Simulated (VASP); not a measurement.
# Fe (Im-3m) in VASP: single point with LDA

Aim: the single point of Fe with LDA.

Program: VASP 6.6.1. These are calculated values, not measurements. Logs are shortened: lines on timing, memory, paths and dates and some standing lists are left out, and cuts for length are marked.

## (1) The cell of the first run

Symmetry: Im-3m, No. 229, cubic system. Conventional cell: a = 2.532 Å, b = 2.532 Å, c = 2.532 Å, α = 90.00°, β = 90.00°, γ = 90.00°. Within 2.9 Å of Fe (site symmetry m-3m) lie 14 Fe at 2.19 to 2.53 Å.

## (2) Single point, LDA, collinear spin, ferromagnetic start (8.11 Å³/atom)

Input file INCAR:

```
PREC = Accurate
ENCUT = 690
EDIFF = 1E-6
ISMEAR = -1
SIGMA = 0.05
LREAL = False
LASPH = True
NELM = 200
ALGO = Normal
ISIF = 2
LWAVE = False
LCHARG = True
ISPIN = 2
MAGMOM = 2.5
LORBIT = 11
LMAXMIX = 4
LELF = True
LVHAR = True
NBANDS = 18
GGA_COMPAT = False
```

Input file KPOINTS:

```
Automatic mesh
0
Gamma
  21 21 21
```

Input file POSCAR:

```
Fe
1.0
   -1.2658219825      1.2658219825      1.2658219825
    1.2658219825     -1.2658219825      1.2658219825
    1.2658219825      1.2658219825     -1.2658219825
Fe
1
Direct
    0.0000000000      0.0000000000      0.0000000000
```

Potentials or basis: VASP PAW LDA potentials, release 64 (Fe_sv).

Started as:

```bash
$ cat potpaw_LDA.64/Fe_sv/POTCAR > POTCAR
$ mpirun -np 1 vasp_std > vasp.out
```

OUTCAR:

```text
PREC = Accurate
   ENCUT = 690
   EDIFF = 1E-6
   ISMEAR = -1
   LREAL = False
   LASPH = True
   NELM = 200
   ISIF = 2
   ISPIN = 2
   LORBIT = 11

 ion  position               nearest neighbor table
   1  0.000  0.000  0.000-

  LATTYP: Found a body centered cubic cell.
 ALAT       =     2.5316439650

  Lattice vectors:

 A1 = (  -1.2658219825,   1.2658219825,   1.2658219825)
 A2 = (   1.2658219825,  -1.2658219825,   1.2658219825)
 A3 = (   1.2658219825,   1.2658219825,  -1.2658219825)

Analysis of symmetry for initial positions (statically):
=====================================================================
 Subroutine PRICEL returns:
 Original cell was already a primitive cell.

 Routine SETGRP: Setting up the symmetry group for a
 body centered cubic supercell.

 Subroutine GETGRP returns: Found 48 space group operations
 (whereof 48 operations were pure point group operations)
 out of a pool of 48 trial point group operations.

The static configuration has the point symmetry O_h .

Analysis of symmetry for dynamics (positions and initial velocities):
=====================================================================
 Subroutine PRICEL returns:
 Original cell was already a primitive cell.

 Routine SETGRP: Setting up the symmetry group for a
 body centered cubic supercell.

 Subroutine GETGRP returns: Found 48 space group operations
 (whereof 48 operations were pure point group operations)
 out of a pool of 48 trial point group operations.

The dynamic configuration has the point symmetry O_h .

Analysis of structural, dynamic, and magnetic symmetry:
=====================================================================
 Subroutine PRICEL returns:
 Original cell was already a primitive cell.

 Routine SETGRP: Setting up the symmetry group for a
 body centered cubic supercell.

 Subroutine GETGRP returns: Found 48 space group operations
 (whereof 48 operations were pure point group operations)
 out of a pool of 48 trial point group operations.

The overall configuration has the point symmetry O_h .

 Subroutine INISYM returns: Found 48 space group operations
 (whereof 48 operations are pure point group operations),
 and found     1 'primitive' translations

----------------------------------------------------------------------------------------

                                     Primitive cell

  volume of cell :       8.1129

  direct lattice vectors                    reciprocal lattice vectors
    -1.265821983  1.265821983  1.265821983     0.000000000  0.395000250  0.395000250
     1.265821983 -1.265821983  1.265821983     0.395000250  0.000000000  0.395000250
     1.265821983  1.265821983 -1.265821983     0.395000250  0.395000250  0.000000000
[... 98 lines left out ...]
   EFERMI_NEDOS =   21; number of points for ismear=-14 and -15
   IALGO  =     38    algorithm
   IMIX   =      4    mixing-type and parameters
     AMIX     =   0.40;   BMIX     =  1.00
     AMIX_MAG =   1.60;   BMIX_MAG =  1.00
  volume/ion in A,a.u.               =       8.11        54.75
  Fermi-wavevector in a.u.,A,eV,Ry     =   2.053000  3.879607 57.345935  4.214807
  Thomas-Fermi vector in A             =   3.055261
   LORBIT       =     11    0 simple, 1 ext, 2 COOP (PROOUT), +10 PAW based schemes
   GGA     = CA    functional components
   LHFCALC =     F    Hartree Fock is set to
   AEXX    =    0.0000 exact exchange contribution
   IVDW    =     0    specifies the selected vdW correction
   LEPSILON=     F    determine dielectric tensor
   LRPA    =     F    only Hartree local field effects (RPA)
 spin polarized calculation
  energy-cutoff  :      690.00
  volume of cell :        8.11
 maximum number of plane-waves:       366
   NGX =  9   NGY =  9   NGZ =  9

 number of electron      15.9999984 magnetization       1.3299821

 Free energy of the ion-electron system (eV)
  ---------------------------------------------------
  ext. energy  EPLUGINS =         0.00000000
  ---------------------------------------------------
  free energy    TOTEN  =        -8.71566573 eV

  energy without entropy =       -8.70465229  energy(sigma->0) =       -8.71015901

 E-fermi :  18.3010     XC(G=0): -16.3642

 val. band max:       18.3007760648   @ k =  -0.3333   0.4286   0.2381
 cond. band min:      18.3017214770   @ k =  -0.4762   0.4762   0.2857
 fundamental gap:      0.0009454122
 Fermi energy:        18.3010085797

 spin component 1

 k-point     1 :       0.0000    0.0000    0.0000
  band No.  band energies     occupation
      1     -69.1448      1.00000
      2     -34.9343      1.00000
      3     -34.9343      1.00000
      4     -34.9343      1.00000
      5       7.7828      1.00000
      6      15.2438      1.00000
[... 493 lines left out ...]
     17      60.6629      0.00000
     18      62.1041      0.00000

 [... further k-points ...]

 spin component 2

 k-point     1 :       0.0000    0.0000    0.0000
  band No.  band energies     occupation
      1     -67.6773      1.00000
      2     -33.4853      1.00000
      3     -33.4853      1.00000
      4     -33.4853      1.00000
      5       8.0935      1.00000
      6      16.2902      1.00000
[... 493 lines left out ...]
     17      61.0333      0.00000
     18      62.5690      0.00000

 [... further k-points ...]

------------------------ aborting loop because EDIFF is reached ----------------------------------------

  FORCE on cell =-STRESS in cart. coord.  units (eV):
  Direction    XX          YY          ZZ          XY          YZ          ZX
  --------------------------------------------------------------------------------------
  -------------------------------------------------------------------------------------
  Total        5.3324241      5.3324241      5.3324241     -0.0000000      0.0000000      0.0000000
  in kB     1053.0703125   1053.0703125   1053.0703125     -0.0000000      0.0000000      0.0000000
  external PRESSURE =    1053.0703125 kB  Pullay stress =       0.0000000 kB

 VOLUME and BASIS-vectors are now :
 -----------------------------------------------------------------------------
  energy-cutoff  :      690.00
  volume of cell :        8.11
      direct lattice vectors                 reciprocal lattice vectors
    -1.265821983  1.265821983  1.265821983     0.000000000  0.395000250  0.395000250
     1.265821983 -1.265821983  1.265821983     0.395000250  0.000000000  0.395000250
     1.265821983  1.265821983 -1.265821983     0.395000250  0.395000250  0.000000000

 POSITION                                       TOTAL-FORCE (eV/Angst)
 -----------------------------------------------------------------------------------
      0.00000      0.00000      0.00000        -0.000000      0.000000     -0.000000
 -----------------------------------------------------------------------------------
    total drift:                                0.000000     -0.000000      0.000000

  FREE ENERGIE OF THE ION-ELECTRON SYSTEM (eV)
  ---------------------------------------------------
  free  energy   TOTEN  =        -8.7156657272 eV

  energy  without entropy=       -8.7046522941  energy(sigma->0) =       -8.71015901

 total charge

# of ion       s       p       d       tot
------------------------------------------
    1        2.255   6.104   5.705  14.064

 magnetization (x)

# of ion       s       p       d       tot
------------------------------------------
    1       -0.001  -0.004   1.315   1.311
```

stdout:

```text
POSCAR found type information on POSCAR Fe
 POSCAR found :  1 types and       1 ions
 scaLAPACK will be used
 LDA part: xc-table for (Slater(with rela. corr.)+CA(PZ))
 , standard interpolation
 POSCAR, INCAR and KPOINTS ok, starting setup
 FFT: planning ... GRIDC
 FFT: planning ... GRID_SOFT
 FFT: planning ... GRID
 WAVECAR not read
 entering main loop
```

Run time: 2 min. Hardware: 1 thread of Intel Xeon Platinum 8259CL at 2.50GHz (Skylake/Cascade Lake), shared host; peak memory 0.2 GiB.

What came out:

* Free energy: -8.7157 eV
* Pressure: 105.3 GPa
* Net moment: 1.33 μB per cell
* Site moments: Fe +1.31 μB
* Valence electrons inside the program's atomic spheres: Fe 14.06

Caveat: the cell stands under pressure.
